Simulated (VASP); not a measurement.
# GaN (P1) in VASP: single point with PBEsol

Aim: the single point of GaN with PBEsol.

Everything below comes from runs of VASP 6.6.1. Logs are shortened: lines on timing, memory, paths and dates and some standing lists are left out, and cuts for length are marked.

**1. The cell of the first run**

The typed cell holds 24 atoms: a = 5.391 Å, b = 5.391 Å, c = 8.087 Å, α = 90.00°, β = 90.00°, γ = 90.00°.

**2. Single point, PBEsol**

Input file INCAR:

```
PREC = Accurate
ENCUT = 520
EDIFF = 1E-6
ISMEAR = -1
SIGMA = 0.02
LREAL = Auto
LASPH = True
NELM = 80
ALGO = Normal
ISIF = 2
LWAVE = False
LCHARG = False
GGA = PS
NBANDS = 126
```

Input file KPOINTS:

```
Automatic mesh
0
Gamma
  2 2 2
```

Input file POSCAR:

```
GaN
1.0
    5.3911095913      0.0000000000      0.0000000000
    0.0000000000      5.3911095913      0.0000000000
    0.0000000000      0.0000000000      8.0866643870
Ga N
12 12
Direct
    0.0040158709     -0.0063552780     -0.0045667779
   -0.0007666325      0.0027892217      0.3314780819
   -0.0008781124     -0.0124189648      0.6656727351
    0.0007638502      0.4966445135      0.0054351211
   -0.0003036481      0.5091128187      0.3366328649
    0.0025061631      0.4980050868      0.6641094205
    0.5039882707     -0.0004370158     -0.0006387059
    0.4972577453      0.0062584519      0.3374826590
    0.4964382479      0.0180445228      0.6672648625
    0.4915242317      0.5043687118      0.0015743203
    0.5003120330      0.4988555611      0.3368816696
    0.5020517491      0.5043857770      0.6714461909
    0.2392307146      0.2225593785      0.1481417977
    0.2706993756      0.2344046209      0.4636015322
    0.2479122298      0.2749795705      0.8166125962
    0.2609167883      0.7294231240      0.2014507988
    0.2423998210      0.7255354271      0.5298902978
    0.2346554042      0.7685937245      0.8644581580
    0.7468223251      0.2762724398      0.1921222306
    0.7710383048      0.1907863275      0.5234818458
    0.7457807956      0.2565668489      0.8584059716
    0.7708170145      0.7806461599      0.1251475209
    0.7435719738      0.7037202520      0.4621151344
    0.7393646767      0.7534000063      0.7940862502
```

Potentials or basis: VASP PAW PBE potentials, release 64 (Ga_d, N).

Launch:

```
cat potpaw_PBE.64/Ga_d/POTCAR potpaw_PBE.64/N/POTCAR > POTCAR
mpirun -np 1 vasp_std > vasp.out
```

OUTCAR:

```text
PREC = Accurate
   ENCUT = 520
   EDIFF = 1E-6
   ISMEAR = -1
   LREAL = Auto
   LASPH = True
   NELM = 80
   ISIF = 2
   GGA = PS

 ion  position               nearest neighbor table
   1  0.004  0.994  0.995-  22 2.00  18 2.03  13 2.16  21 2.27   3 2.67   4 2.68   7 2.70   7 2.70
                             4 2.71   2 2.72
   2  0.999  0.003  0.331-  14 2.20  20 2.23  16 2.30  13 2.30  19 2.30   5 2.66   8 2.69   3 2.70
                             8 2.71   1 2.72   5 2.73
   3  0.999  0.988  0.666-  20 2.01  24 2.15  17 2.22   6 2.64   1 2.67   9 2.69   2 2.70   9 2.72
                             6 2.75
   4  0.001  0.497  0.005-  22 2.20  21 2.23  18 2.24  13 2.27  10 2.65   5 2.68   1 2.68   1 2.71
                            10 2.75   6 2.76
   5  1.000  0.509  0.337-  23 2.01  16 2.14  19 2.19  14 2.32  17 2.35   6 2.65   2 2.66   4 2.68
                            11 2.69  11 2.70   2 2.73
   6  0.003  0.498  0.664-  17 2.09  15 2.17  24 2.24   3 2.64   5 2.65  12 2.69  12 2.70   3 2.75
                             4 2.76
   7  0.504  1.000  0.999-  22 2.12  18 2.20  21 2.22  13 2.22  10 2.67   9 2.69   1 2.70   1 2.70
                            10 2.72   8 2.73
   8  0.497  0.006  0.337-  14 2.01  16 2.25  19 2.30  20 2.33  23 2.33  11 2.66   9 2.67   2 2.69
                             2 2.71   7 2.73  11 2.74
   9  0.496  0.018  0.667-  20 2.10  24 2.19  15 2.27  12 2.62   8 2.67   3 2.69   7 2.69   3 2.72
                            12 2.77
  10  0.492  0.504  0.002-  21 2.24  18 2.28  22 2.34  15 2.34   4 2.65  12 2.67   7 2.67  11 2.71
                             7 2.72   4 2.75
  11  0.500  0.499  0.337-  23 1.99  16 2.10  19 2.14  14 2.15   8 2.66   5 2.69   5 2.70  12 2.71
                            10 2.71   8 2.74
  12  0.502  0.504  0.671-  24 2.10  17 2.17  15 2.19   9 2.62  10 2.67   6 2.69   6 2.70  11 2.71
                             9 2.77
  13  0.239  0.223  0.148-   1 2.16   7 2.22   4 2.27   2 2.30
  14  0.271  0.234  0.464-   8 2.01  11 2.15   2 2.20   5 2.32
  15  0.248  0.275  0.817-   6 2.17  12 2.19   9 2.27  10 2.34
  16  0.261  0.729  0.201-  11 2.10   5 2.14   8 2.25   2 2.30
  17  0.242  0.726  0.530-   6 2.09  12 2.17   3 2.22   5 2.35
  18  0.235  0.769  0.864-   1 2.03   7 2.20   4 2.24  10 2.28
  19  0.747  0.276  0.192-  11 2.14   5 2.19   2 2.30   8 2.30
  20  0.771  0.191  0.523-   3 2.01   9 2.10   2 2.23   8 2.33
  21  0.746  0.257  0.858-   7 2.22   4 2.23  10 2.24   1 2.27
  22  0.771  0.781  0.125-   1 2.00   7 2.12   4 2.20  10 2.34
  23  0.744  0.704  0.462-  11 1.99   5 2.01   8 2.33
  24  0.739  0.753  0.794-  12 2.10   3 2.15   9 2.19   6 2.24

  LATTYP: Found a simple tetragonal cell.
 ALAT       =     5.3911095913
 C/A-ratio  =     1.5000000000

  Lattice vectors:

 A1 = (   5.3911095913,   0.0000000000,   0.0000000000)
 A2 = (   0.0000000000,   5.3911095913,   0.0000000000)
 A3 = (   0.0000000000,   0.0000000000,   8.0866643870)

Analysis of symmetry for initial positions (statically):
=====================================================================
 Subroutine PRICEL returns:
 Original cell was already a primitive cell.

 Routine SETGRP: Setting up the symmetry group for a
 simple tetragonal supercell.

 Subroutine GETGRP returns: Found  1 space group operations
 (whereof  1 operations were pure point group operations)
 out of a pool of 16 trial point group operations.

The static configuration has the point symmetry C_1 .

Analysis of symmetry for dynamics (positions and initial velocities):
=====================================================================
 Subroutine PRICEL returns:
 Original cell was already a primitive cell.

 Routine SETGRP: Setting up the symmetry group for a
 simple tetragonal supercell.

 Subroutine GETGRP returns: Found  1 space group operations
 (whereof  1 operations were pure point group operations)
 out of a pool of 16 trial point group operations.

The dynamic configuration has the point symmetry C_1 .

 Subroutine INISYM returns: Found  1 space group operations
 (whereof  1 operations are pure point group operations),
 and found     1 'primitive' translations

----------------------------------------------------------------------------------------

                                     Primitive cell

[... 60 lines left out ...]
                23          23
                24          24

----------------------------------------------------------------------------------------

 KPOINTS: Automatic mesh

Automatic generation of k-mesh.
 Grid dimensions read from file:
 generate k-points for:    2    2    2

 Generating k-lattice:

  Cartesian coordinates                     Fractional coordinates (reciprocal lattice)
     0.092745286  0.000000000  0.000000000     0.500000000  0.000000000  0.000000000
     0.000000000  0.092745286  0.000000000     0.000000000  0.500000000  0.000000000
     0.000000000  0.000000000  0.061830191     0.000000000  0.000000000  0.500000000

  Length of vectors
     0.092745286  0.092745286  0.061830191

  Shift w.r.t. Gamma in fractional coordinates (k-lattice)
     0.000000000  0.000000000  0.000000000

 Subroutine IBZKPT returns following result:
 ===========================================

 Found      8 irreducible k-points:

 Following reciprocal coordinates:
            Coordinates               Weight
  0.000000  0.000000  0.000000      1.000000
  0.500000  0.000000  0.000000      1.000000
  0.000000  0.500000  0.000000      1.000000
  0.500000  0.500000  0.000000      1.000000
  0.000000  0.000000  0.500000      1.000000
  0.500000  0.000000  0.500000      1.000000
  0.000000  0.500000  0.500000      1.000000
  0.500000  0.500000  0.500000      1.000000
   k-points           NKPTS =      8   k-points in BZ     NKDIM =      8   number of bands    NBANDS=    126
   number of dos      NEDOS =    301   number of ions     NIONS =     24
   total plane-waves  NPLWV =  96000
   dimension x,y,z NGX =    40 NGY =   40 NGZ =   60
   dimension x,y,z NGXF=    80 NGYF=   80 NGZF=  120
   ions per type =              12  12
   NGX,Y,Z   is equivalent  to a cutoff of  12.33, 12.33, 12.33 a.u.
   NGXF,Y,Z  is equivalent  to a cutoff of  24.67, 24.67, 24.67 a.u.
 SYSTEM =  unknown system
   PREC   = accura    normal or accurate (medium, high low for compatibility)
   ISTART =      0    job   : 0-new  1-cont  2-samecut
   ICHARG =      2    charge: 1-file 2-atom 10-const
   ISPIN  =      1    spin polarized calculation?
   LNONCOLLINEAR =      F non collinear calculations
   LSORBIT =      F    spin-orbit coupling
   LASPH  =      T    aspherical Exc in radial PAW
   ENCUT  =  520.0 eV  38.22 Ry    6.18 a.u.  10.02 10.02 15.04*2*pi/ulx,y,z
   NELM   =     80;   NELMIN=  2; NELMDL= -5     # of ELM steps
   EDIFF  = 0.1E-05   stopping-criterion for ELM
   LREAL  =      T    real-space projection
   EDIFFG = 0.1E-04   stopping-criterion for IOM
   NSW    =      0    number of steps for IOM
   IBRION =     -1    ionic relax: 0-MD 1-quasi-New 2-CG
   NFREE  =      0    steps in history (QN), initial steepest desc. (CG)
   ISIF   =      2    stress and relaxation
   ISYM   =      2    0-nonsym 1-usesym 2-fastsym
   POTIM  = 0.5000    time-step for ionic-motion
   TEBEG  =    0.0;   TEEND  =   0.0 temperature during run
   PSTRESS=    0.0 pullay stress
   NELECT =     216.0000    total number of electrons
   NUPDOWN=      -1.0000    fix difference up-down
   EMIN   =  10.00;   EMAX   =-10.00  energy-range for DOS
   EFERMI =   0.00;   METHOD = LEGACY
   ISMEAR =    -1;   SIGMA  =   0.02  broadening in eV -4-tet -1-fermi 0-gaus
   EFERMI_NEDOS =   21; number of points for ismear=-14 and -15
   IALGO  =     38    algorithm
   IMIX   =      4    mixing-type and parameters
     AMIX     =   0.40;   BMIX     =  1.00
     AMIX_MAG =   1.60;   BMIX_MAG =  1.00
  volume/ion in A,a.u.               =       9.79        66.09
  Fermi-wavevector in a.u.,A,eV,Ry     =   1.591662  3.007805 34.468833  2.533388
  Thomas-Fermi vector in A             =   2.690167
   LORBIT       =      0    0 simple, 1 ext, 2 COOP (PROOUT), +10 PAW based schemes
   GGA     = PS    functional components
   LHFCALC =     F    Hartree Fock is set to
   AEXX    =    0.0000 exact exchange contribution
   IVDW    =     0    specifies the selected vdW correction
   LEPSILON=     F    determine dielectric tensor
   LRPA    =     F    only Hartree local field effects (RPA)
 non-spin polarized calculation
  energy-cutoff  :      520.00
  volume of cell :      235.03
 maximum number of plane-waves:      6348
   NGX = 21   NGY = 21   NGZ = 31

 number of electron     216.0000009 magnetization

 Free energy of the ion-electron system (eV)
  ---------------------------------------------------
  ext. energy  EPLUGINS =         0.00000000
  ---------------------------------------------------
  free energy    TOTEN  =      -127.22124118 eV

  energy without entropy =     -127.20839178  energy(sigma->0) =     -127.21481648

 E-fermi :   8.0031     XC(G=0): -13.1642

 val. band max:        8.0007405713   @ k =   0.5000   0.0000   0.0000
 cond. band min:       8.0150883974   @ k =   0.5000   0.0000   0.0000
 fundamental gap:      0.0143478261
 Fermi energy:         8.0030726637

 k-point     1 :       0.0000    0.0000    0.0000
  band No.  band energies     occupation
      1      -9.5103      2.00000
      2      -8.1623      2.00000
      3      -8.0143      2.00000
      4      -7.9481      2.00000
      5      -7.8786      2.00000
      6      -7.8670      2.00000
[... 973 lines left out ...]
    119      12.0452      0.00000
    120      12.2221      0.00000
 [bands above 120 left out]

------------------------ aborting loop because EDIFF is reached ----------------------------------------

  FORCE on cell =-STRESS in cart. coord.  units (eV):
  Direction    XX          YY          ZZ          XY          YZ          ZX
  --------------------------------------------------------------------------------------
  -------------------------------------------------------------------------------------
  Total      -11.7740440     -5.1515261     21.7407753     -0.1820297      0.7317148     -1.2443121
  in kB      -80.2620961    -35.1172699    148.2039810     -1.2408725      4.9880028     -8.4823108
  external PRESSURE =      10.9415384 kB  Pullay stress =       0.0000000 kB

 VOLUME and BASIS-vectors are now :
 -----------------------------------------------------------------------------
  energy-cutoff  :      520.00
  volume of cell :      235.03
      direct lattice vectors                 reciprocal lattice vectors
     5.391109591  0.000000000  0.000000000     0.185490572  0.000000000  0.000000000
     0.000000000  5.391109591  0.000000000     0.000000000  0.185490572  0.000000000
     0.000000000  0.000000000  8.086664387     0.000000000  0.000000000  0.123660381

 POSITION                                       TOTAL-FORCE (eV/Angst)
 -----------------------------------------------------------------------------------
      0.02165      5.35685      8.04973         0.140848      0.565173      0.062621
      5.38698      0.01504      2.68055        -0.258343      0.493637     -0.397294
      5.38638      5.32416      5.38307         0.122264     -0.368517      0.255436
      0.00412      2.67747      0.04395        -0.421413     -0.339654     -0.042578
      5.38947      2.74468      2.72224         0.233891     -0.130314     -0.389741
      0.01351      2.68480      5.37043        -0.194066     -0.212609      0.495694
[... 16 lines left out ...]
      4.00868      3.79383      3.73697        -0.407826     -0.595024     -1.615056
      3.98600      4.06166      6.42151        -0.453738     -0.248050     -2.195933
 -----------------------------------------------------------------------------------
    total drift:                                0.000738     -0.003292      0.004426

  FREE ENERGIE OF THE ION-ELECTRON SYSTEM (eV)
  ---------------------------------------------------
  free  energy   TOTEN  =      -127.2212411847 eV

  energy  without entropy=     -127.2083917831  energy(sigma->0) =     -127.21481648
```

It took 5.3 min on 1 thread of Intel Xeon 6975P-C (Granite Rapids), shared host; peak memory 0.37 GiB.

What came out:

- Free energy: -127.2212 eV
- Pressure: 1.1 GPa
- Largest force: 3.251 eV/Å
- Band gap on the k mesh: zero (band 108 reaches 8.02 eV, above the bottom of band 109 at 7.78 eV)

Forces on the atoms (eV/Å):
```
Ga   0.141  0.565  0.063
Ga  -0.258  0.494 -0.397
Ga   0.122 -0.369  0.255
Ga  -0.421 -0.340 -0.043
Ga   0.234 -0.130 -0.390
Ga  -0.194 -0.213  0.496
Ga   0.091  0.157  0.091
Ga   0.372 -0.418 -0.601
Ga   0.070 -0.302  0.285
Ga   0.335 -0.292  0.220
Ga  -0.289  0.010 -0.352
Ga   0.000  0.900  0.050
N   -0.393 -0.723 -3.040
N    0.416  0.069 -0.958
N    0.166  0.452 -3.215
N    0.650 -1.014  1.930
N   -0.439  0.446  2.352
N    0.148  0.528  2.209
N   -0.485  0.883  2.240
N    0.757 -0.349  1.669
N   -0.131 -0.068  2.397
N   -0.028  0.554 -1.450
N   -0.408 -0.595 -1.615
N   -0.454 -0.248 -2.196
```

Stress tensor (GPa, compression positive):
```
-8.03 -0.12 -0.85
-0.12 -3.51  0.50
-0.85  0.50 14.82
```

Caveat: the k points lie up to 0.58 Å⁻¹ apart; the PAW data sets were made with another functional, which shifts forces and pressure a little.
